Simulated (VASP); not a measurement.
# Yb (Fm-3m) in VASP: a series of runs

The runs below take Yb through single point, relaxation of cell and atoms, with PBE.

Everything below comes from runs of VASP 6.6.1. Logs are shortened: lines on timing, memory, paths and dates and some standing lists are left out, and cuts for length are marked.

## Step 1: The cell of the first run

It takes space group Fm-3m (No. 225, cubic). Conventional cell: a = 5.117 Å, b = 5.117 Å, c = 5.117 Å, α = 90.00°, β = 90.00°, γ = 90.00°. Yb (site symmetry m-3m) has 12 Yb at 3.62 Å within 4.8 Å.

## Step 2: Single point, PBE (volume scaled by 0.9405)

The input, INCAR:

```
PREC = Accurate
ENCUT = 520
EDIFF = 1E-7
ISMEAR = -1
SIGMA = 0.05
LREAL = False
LASPH = True
NELM = 80
ALGO = Normal
ISIF = 2
LWAVE = False
LCHARG = False
GGA = PE
NBANDS = 18
```

The input, KPOINTS:

```
regular mesh
0
Gamma
  13 13 13
```

The input, POSCAR:

```
Yb
1.0
    0.0000000000      2.5584252375      2.5584252375
    2.5584252375      0.0000000000      2.5584252375
    2.5584252375      2.5584252375      0.0000000000
Yb
1
Direct
    0.0000000000      0.0000000000      0.0000000000
```

Potentials or basis: VASP PAW PBE potentials, release 64 (Yb).

Command:

```
$ cat potpaw_PBE.64/Yb/POTCAR > POTCAR
$ mpirun -np 1 vasp_std > vasp.out
```

OUTCAR:

```text
PREC = Accurate
   ENCUT = 520
   EDIFF = 1E-7
   ISMEAR = -1
   LREAL = False
   LASPH = True
   NELM = 80
   ISIF = 2
   GGA = PE

 ion  position               nearest neighbor table
   1  0.000  0.000  0.000-

  LATTYP: Found a face centered cubic cell.
 ALAT       =     5.1168504750

  Lattice vectors:

 A1 = (   0.0000000000,   2.5584252375,   2.5584252375)
 A2 = (   2.5584252375,   0.0000000000,   2.5584252375)
 A3 = (   2.5584252375,   2.5584252375,   0.0000000000)

Analysis of symmetry for initial positions (statically):
=====================================================================
 Subroutine PRICEL returns:
 Original cell was already a primitive cell.

 Routine SETGRP: Setting up the symmetry group for a
 face centered cubic supercell.

 Subroutine GETGRP returns: Found 48 space group operations
 (whereof 48 operations were pure point group operations)
 out of a pool of 48 trial point group operations.

The static configuration has the point symmetry O_h .

Analysis of symmetry for dynamics (positions and initial velocities):
=====================================================================
 Subroutine PRICEL returns:
 Original cell was already a primitive cell.

 Routine SETGRP: Setting up the symmetry group for a
 face centered cubic supercell.

 Subroutine GETGRP returns: Found 48 space group operations
 (whereof 48 operations were pure point group operations)
 out of a pool of 48 trial point group operations.

The dynamic configuration has the point symmetry O_h .

 Subroutine INISYM returns: Found 48 space group operations
 (whereof 48 operations are pure point group operations),
 and found     1 'primitive' translations

----------------------------------------------------------------------------------------

                                     Primitive cell

  volume of cell :      33.4925

  direct lattice vectors                    reciprocal lattice vectors
     0.000000000  2.558425237  2.558425237    -0.195432719  0.195432719  0.195432719
     2.558425237  0.000000000  2.558425237     0.195432719 -0.195432719  0.195432719
     2.558425237  2.558425237  0.000000000     0.195432719  0.195432719 -0.195432719

  length of vectors
     3.618159669  3.618159669  3.618159669     0.338499398  0.338499398  0.338499398

  position of ions in fractional coordinates (direct lattice)
     0.000000000  0.000000000  0.000000000

  ion indices of the primitive-cell ions
   primitive index   ion index
                 1           1

----------------------------------------------------------------------------------------

 KPOINTS: regular mesh

Automatic generation of k-mesh.
 Grid dimensions read from file:
 generate k-points for:   13   13   13

 Generating k-lattice:

  Cartesian coordinates                     Fractional coordinates (reciprocal lattice)
    -0.015033286  0.015033286  0.015033286     0.076923077  0.000000000  0.000000000
     0.015033286 -0.015033286  0.015033286     0.000000000  0.076923077  0.000000000
     0.015033286  0.015033286 -0.015033286     0.000000000  0.000000000  0.076923077

  Length of vectors
     0.026038415  0.026038415  0.026038415

  Shift w.r.t. Gamma in fractional coordinates (k-lattice)
     0.000000000  0.000000000  0.000000000

 Subroutine IBZKPT returns following result:
 ===========================================

 Found     84 irreducible k-points:

 Following reciprocal coordinates:
            Coordinates               Weight
  0.000000  0.000000  0.000000      1.000000
  0.076923  0.000000  0.000000      8.000000
  0.153846  0.000000  0.000000      8.000000
  0.230769  0.000000  0.000000      8.000000
  0.307692  0.000000  0.000000      8.000000
  0.384615  0.000000  0.000000      8.000000
[... 16 lines left out ...]
  0.384615  0.153846  0.000000     24.000000
  0.461538  0.153846  0.000000     24.000000
 [... further k-points ...]
   k-points           NKPTS =     84   k-points in BZ     NKDIM =     84   number of bands    NBANDS=     18
   number of dos      NEDOS =    301   number of ions     NIONS =      1
   total plane-waves  NPLWV =  21952
   dimension x,y,z NGX =    28 NGY =   28 NGZ =   28
   dimension x,y,z NGXF=    56 NGYF=   56 NGZF=   56
   ions per type =               1
   NGX,Y,Z   is equivalent  to a cutoff of  12.87, 12.87, 12.87 a.u.
   NGXF,Y,Z  is equivalent  to a cutoff of  25.73, 25.73, 25.73 a.u.
 SYSTEM =  unknown system
   PREC   = accura    normal or accurate (medium, high low for compatibility)
   ISTART =      0    job   : 0-new  1-cont  2-samecut
   ICHARG =      2    charge: 1-file 2-atom 10-const
   ISPIN  =      1    spin polarized calculation?
   LNONCOLLINEAR =      F non collinear calculations
   LSORBIT =      F    spin-orbit coupling
   LASPH  =      T    aspherical Exc in radial PAW
   ENCUT  =  520.0 eV  38.22 Ry    6.18 a.u.   6.73  6.73  6.73*2*pi/ulx,y,z
   NELM   =     80;   NELMIN=  2; NELMDL= -5     # of ELM steps
   EDIFF  = 0.1E-06   stopping-criterion for ELM
   LREAL  =      F    real-space projection
   EDIFFG = 0.1E-05   stopping-criterion for IOM
   NSW    =      0    number of steps for IOM
   IBRION =     -1    ionic relax: 0-MD 1-quasi-New 2-CG
   NFREE  =      0    steps in history (QN), initial steepest desc. (CG)
   ISIF   =      2    stress and relaxation
   ISYM   =      2    0-nonsym 1-usesym 2-fastsym
   POTIM  = 0.5000    time-step for ionic-motion
   TEBEG  =    0.0;   TEEND  =   0.0 temperature during run
   PSTRESS=    0.0 pullay stress
   NELECT =      24.0000    total number of electrons
   NUPDOWN=      -1.0000    fix difference up-down
   EMIN   =  10.00;   EMAX   =-10.00  energy-range for DOS
   EFERMI =   0.00;   METHOD = LEGACY
   ISMEAR =    -1;   SIGMA  =   0.05  broadening in eV -4-tet -1-fermi 0-gaus
   EFERMI_NEDOS =   21; number of points for ismear=-14 and -15
   IALGO  =     38    algorithm
   IMIX   =      4    mixing-type and parameters
     AMIX     =   0.40;   BMIX     =  1.00
     AMIX_MAG =   1.60;   BMIX_MAG =  1.00
  volume/ion in A,a.u.               =      33.49       226.02
  Fermi-wavevector in a.u.,A,eV,Ry     =   1.464972  2.768395 29.200029  2.146142
  Thomas-Fermi vector in A             =   2.580884
   LORBIT       =      0    0 simple, 1 ext, 2 COOP (PROOUT), +10 PAW based schemes
   GGA     = PE    functional components
   LHFCALC =     F    Hartree Fock is set to
   AEXX    =    0.0000 exact exchange contribution
   IVDW    =     0    specifies the selected vdW correction
   LEPSILON=     F    determine dielectric tensor
   LRPA    =     F    only Hartree local field effects (RPA)
 non-spin polarized calculation
  energy-cutoff  :      520.00
  volume of cell :       33.49
 maximum number of plane-waves:       918
   NGX = 13   NGY = 13   NGZ = 13

 number of electron      23.9999991 magnetization

 Free energy of the ion-electron system (eV)
  ---------------------------------------------------
  ext. energy  EPLUGINS =         0.00000000
  ---------------------------------------------------
  free energy    TOTEN  =        -3.56574989 eV

  energy without entropy =       -3.55340717  energy(sigma->0) =       -3.55957853

 E-fermi :   1.8292     XC(G=0):  -9.7554

 val. band max:        1.8076178854   @ k =  -0.3077   0.3846   0.1538
 cond. band min:       1.8379182175   @ k =   0.4615   0.4615   0.0000
 fundamental gap:      0.0303003321
 Fermi energy:         1.8292024178

 k-point     1 :       0.0000    0.0000    0.0000
  band No.  band energies     occupation
      1     -49.8615      2.00000
      2     -22.0009      2.00000
      3     -22.0009      2.00000
      4     -22.0009      2.00000
      5      -3.5076      2.00000
      6       1.3048      1.99994
[... 10 lines left out ...]
     17       7.0247      0.00000
     18      11.6457      0.00000

 k-point     2 :       0.0769    0.0000    0.0000
  band No.  band energies     occupation
      1     -49.8602      2.00000
      2     -22.0266      2.00000
      3     -22.0042      2.00000
      4     -22.0042      2.00000
      5      -3.3595      2.00000
      6       1.3061      1.99994
[... 10 lines left out ...]
     17       6.9298      0.00000
     18      12.0025      0.00000

 k-point     3 :       0.1538    0.0000    0.0000
  band No.  band energies     occupation
      1     -49.8565      2.00000
      2     -22.0972      2.00000
      3     -22.0134      2.00000
      4     -22.0134      2.00000
      5      -2.9311      2.00000
      6       1.3105      1.99994
[... 10 lines left out ...]
     17       6.7756      0.00000
     18      12.3875      0.00000

 k-point     4 :       0.2308    0.0000    0.0000
  band No.  band energies     occupation
      1     -49.8514      2.00000
      2     -22.1947      2.00000
      3     -22.0264      2.00000
      4     -22.0264      2.00000
      5      -2.2729      2.00000
      6       1.3199      1.99992
[... 10 lines left out ...]
     17       6.8779      0.00000
     18      11.5101      0.00000

 k-point     5 :       0.3077    0.0000    0.0000
  band No.  band energies     occupation
      1     -49.8459      2.00000
      2     -22.2959      2.00000
      3     -22.0400      2.00000
      4     -22.0400      2.00000
      5      -1.4772      2.00000
      6       1.3349      1.99990
[... 10 lines left out ...]
     17       7.3817      0.00000
     18      10.7480      0.00000

 k-point     6 :       0.3846    0.0000    0.0000
  band No.  band energies     occupation
      1     -49.8414      2.00000
      2     -22.3782      2.00000
      3     -22.0513      2.00000
      4     -22.0513      2.00000
      5      -0.6987      2.00000
      6       1.3439      1.99988
[... 307 lines left out ...]
 k-point    21 :       0.2308    0.1538    0.0000
  band No.  band energies     occupation
      1     -49.8510      2.00000
      2     -22.1575      2.00000
      3     -22.0509      2.00000
      4     -22.0477      2.00000
      5      -2.2504      2.00000
      6       1.3192      1.99993
[... 10 lines left out ...]
     17       7.5056      0.00000
     18      13.1440      0.00000

 k-point    22 :       0.3077    0.1538    0.0000
  band No.  band energies     occupation
      1     -49.8462      2.00000
      2     -22.2405      2.00000
      3     -22.0661      2.00000
      4     -22.0639      2.00000
      5      -1.5601      2.00000
      6       1.3322      1.99990
[... 10 lines left out ...]
     17       7.8558      0.00000
     18      12.1240      0.00000

 k-point    23 :       0.3846    0.1538    0.0000
  band No.  band energies     occupation
      1     -49.8414      2.00000
      2     -22.3192      2.00000
      3     -22.0846      2.00000
      4     -22.0769      2.00000
      5      -0.7622      2.00000
      6       1.3486      1.99987
[... 10 lines left out ...]
     17       8.3921      0.00000
     18      10.9463      0.00000

 k-point    24 :       0.4615    0.1538    0.0000
  band No.  band energies     occupation
      1     -49.8379      2.00000
      2     -22.3757      2.00000
      3     -22.1055      2.00000
      4     -22.0807      2.00000
      5      -0.0149      2.00000
      6       1.3462      1.99987
[... 10 lines left out ...]
     17       8.7768      0.00000
     18       9.8674      0.00000

 [... further k-points ...]

------------------------ aborting loop because EDIFF is reached ----------------------------------------

  FORCE on cell =-STRESS in cart. coord.  units (eV):
  Direction    XX          YY          ZZ          XY          YZ          ZX
  --------------------------------------------------------------------------------------
  -------------------------------------------------------------------------------------
  Total        0.2217077      0.2217077      0.2217077     -0.0000000      0.0000000      0.0000000
  in kB       10.6057942     10.6057942     10.6057942     -0.0000000      0.0000000      0.0000000
  external PRESSURE =      10.6057942 kB  Pullay stress =       0.0000000 kB

 VOLUME and BASIS-vectors are now :
 -----------------------------------------------------------------------------
  energy-cutoff  :      520.00
  volume of cell :       33.49
      direct lattice vectors                 reciprocal lattice vectors
     0.000000000  2.558425237  2.558425237    -0.195432719  0.195432719  0.195432719
     2.558425237  0.000000000  2.558425237     0.195432719 -0.195432719  0.195432719
     2.558425237  2.558425237  0.000000000     0.195432719  0.195432719 -0.195432719

 POSITION                                       TOTAL-FORCE (eV/Angst)
 -----------------------------------------------------------------------------------
      0.00000      0.00000      0.00000        -0.000000      0.000000      0.000000
 -----------------------------------------------------------------------------------
    total drift:                               -0.000000     -0.000000     -0.000000

  FREE ENERGIE OF THE ION-ELECTRON SYSTEM (eV)
  ---------------------------------------------------
  free  energy   TOTEN  =        -3.5657498935 eV

  energy  without entropy=       -3.5534071661  energy(sigma->0) =       -3.55957853
```

Run time: 2.6 min. Hardware: 1 thread of Intel Xeon Platinum 8259CL at 2.50GHz (Skylake/Cascade Lake), shared host; peak memory 0.21 GiB.

What came out:

| Item | Value |
| --- | --- |
| Free energy | -3.5657 eV |
| Pressure | 1.1 GPa |
| Band gap on the k mesh | 0.03 eV, indirect (least direct gap 0.17 eV) |

Levels at points of the mesh, in eV from the valence-band top:
```
           k point  band 10  band 11  band 12  band 13  band 14  band 15
(0.00, 0.00, 0.00)    -0.29    -0.29    -0.29     2.93     2.93     2.93
```

Caveat: spin-orbit coupling is left out, which moves the levels of the heavy elements.

## Step 3: Single point, PBE (volume scaled by 0.98)

The input, INCAR:

```
SYSTEM = Yb
  ALGO = Normal
  EDIFF = 1E-7
  ENCUT = 520
  GGA = PE
  ISIF = 2
  ISMEAR = -1
  LASPH = .True.
  LCHARG = .False.
  LREAL = .False.
  LWAVE = .False.
  NBANDS = 18
  NELM = 60
  PREC = Accurate
  SIGMA = 0.05
```

The input, KPOINTS:

```
k-points
0
Gamma
  13 13 13
  0 0 0
```

The input, POSCAR:

```
Yb
1.0
    0.0000000000      2.5937522399      2.5937522399
    2.5937522399      0.0000000000      2.5937522399
    2.5937522399      2.5937522399      0.0000000000
Yb
1
Direct
    0.0000000000      0.0000000000      0.0000000000
```

Potentials or basis: VASP PAW PBE potentials, release 64 (Yb).

Command:

```
$ cat potpaw_PBE.64/Yb/POTCAR > POTCAR
$ mpirun -np 1 vasp_std > vasp.out
```

OUTCAR:

```text
SYSTEM = Yb
   EDIFF = 1E-7
   ENCUT = 520
   GGA = PE
   ISIF = 2
   ISMEAR = -1
   LASPH = .True.
   LREAL = .False.
   NELM = 60
   PREC = Accurate

 ion  position               nearest neighbor table
   1  0.000  0.000  0.000-

  LATTYP: Found a face centered cubic cell.
 ALAT       =     5.1875044798

  Lattice vectors:

 A1 = (   0.0000000000,   2.5937522399,   2.5937522399)
 A2 = (   2.5937522399,   0.0000000000,   2.5937522399)
 A3 = (   2.5937522399,   2.5937522399,   0.0000000000)

Analysis of symmetry for initial positions (statically):
=====================================================================
 Subroutine PRICEL returns:
 Original cell was already a primitive cell.

 Routine SETGRP: Setting up the symmetry group for a
 face centered cubic supercell.

 Subroutine GETGRP returns: Found 48 space group operations
 (whereof 48 operations were pure point group operations)
 out of a pool of 48 trial point group operations.

The static configuration has the point symmetry O_h .

[... 152 lines left out ...]
  ---------------------------------------------------
  free energy    TOTEN  =        -3.57180355 eV

  energy without entropy =       -3.55951458  energy(sigma->0) =       -3.56565907

 E-fermi :   1.7021     XC(G=0):  -9.5708

 val. band max:        1.6752071891   @ k =  -0.3077   0.3846   0.1538
 cond. band min:       1.7173892742   @ k =  -0.3846   0.3077   0.0769
 fundamental gap:      0.0421820852
 Fermi energy:         1.7020889661

 k-point     1 :       0.0000    0.0000    0.0000
  band No.  band energies     occupation
      1     -50.0233      2.00000
      2     -22.1924      2.00000
      3     -22.1924      2.00000
      4     -22.1924      2.00000
      5      -3.5532      2.00000
      6       1.1953      1.99992
[... 481 lines left out ...]
      5      -0.1426      2.00000
      6       1.2349      1.99982
[... 10 lines left out ...]
     17       8.4304      0.00000
     18       9.3918      0.00000

 [... further k-points ...]

------------------------ aborting loop because EDIFF is reached ----------------------------------------

  FORCE on cell =-STRESS in cart. coord.  units (eV):
  Direction    XX          YY          ZZ          XY          YZ          ZX
  --------------------------------------------------------------------------------------
  -------------------------------------------------------------------------------------
  Total        0.0979937      0.0979937      0.0979937     -0.0000000     -0.0000000      0.0000000
  in kB        4.4987664      4.4987664      4.4987664     -0.0000000     -0.0000000      0.0000000
  external PRESSURE =       4.4987664 kB  Pullay stress =       0.0000000 kB

 VOLUME and BASIS-vectors are now :
 -----------------------------------------------------------------------------
  energy-cutoff  :      520.00
  volume of cell :       34.90
      direct lattice vectors                 reciprocal lattice vectors
     0.000000000  2.593752240  2.593752240    -0.192770918  0.192770918  0.192770918
     2.593752240  0.000000000  2.593752240     0.192770918 -0.192770918  0.192770918
     2.593752240  2.593752240  0.000000000     0.192770918  0.192770918 -0.192770918

 POSITION                                       TOTAL-FORCE (eV/Angst)
 -----------------------------------------------------------------------------------
      0.00000      0.00000      0.00000         0.000000      0.000000      0.000000
 -----------------------------------------------------------------------------------
    total drift:                               -0.000000     -0.000000     -0.000000

  FREE ENERGIE OF THE ION-ELECTRON SYSTEM (eV)
  ---------------------------------------------------
  free  energy   TOTEN  =        -3.5718035526 eV

  energy  without entropy=       -3.5595145827  energy(sigma->0) =       -3.56565907
```

OSZICAR:

```text
N       E                     dE             d eps       ncg     rms          rms(c)
DAV:   1     0.115170707854E+03    0.11517E+03   -0.86415E+03  3836   0.904E+03
[... 24 lines left out ...]
DAV:  26    -0.357327966768E+01   -0.59686E-03   -0.47474E-04  5662   0.514E-01    0.757E-01
DAV:  27    -0.357287401195E+01    0.40566E-03   -0.13865E-04  5414   0.299E-01    0.596E-01
DAV:  28    -0.357196327296E+01    0.91074E-03   -0.12775E-03  4786   0.105E+00    0.324E-01
DAV:  29    -0.357181831453E+01    0.14496E-03   -0.33023E-04  5708   0.488E-01    0.626E-02
DAV:  30    -0.357180973883E+01    0.85757E-05   -0.18259E-05  5584   0.863E-02    0.465E-02
DAV:  31    -0.357180346385E+01    0.62750E-05   -0.23227E-05  4662   0.150E-01    0.448E-02
DAV:  32    -0.357180363874E+01   -0.17489E-06   -0.13209E-06  4156   0.103E-02    0.447E-03
DAV:  33    -0.357180355264E+01    0.86101E-07   -0.96810E-08  3054   0.467E-03
   1 F= -.35718036E+01 E0= -.35656591E+01  d E =-.122890E-01
```

stdout:

```text
POSCAR found type information on POSCAR Yb
 POSCAR found :  1 types and       1 ions
 scaLAPACK will be used
 LDA part: xc-table for (Slater+PW92), standard interpolation
 POSCAR, INCAR and KPOINTS ok, starting setup
 FFT: planning ... GRIDC
 FFT: planning ... GRID_SOFT
 FFT: planning ... GRID
 WAVECAR not read
 entering main loop
```

Wall time 2.3 min (1 thread of Intel Xeon Platinum 8259CL at 2.50GHz (Skylake/Cascade Lake), shared host); peak memory 0.2 GiB.

Results:

* Free energy: -3.5718 eV
* Pressure: 0.4 GPa
* Band gap on the k mesh: 0.04 eV, indirect (least direct gap 0.16 eV)

Caveat: spin-orbit coupling is left out, which moves the levels of the heavy elements. Spin polarisation is off, so any magnetic state and its effect on volume and gap are missing.

(Part 1 of 2 ends here.)
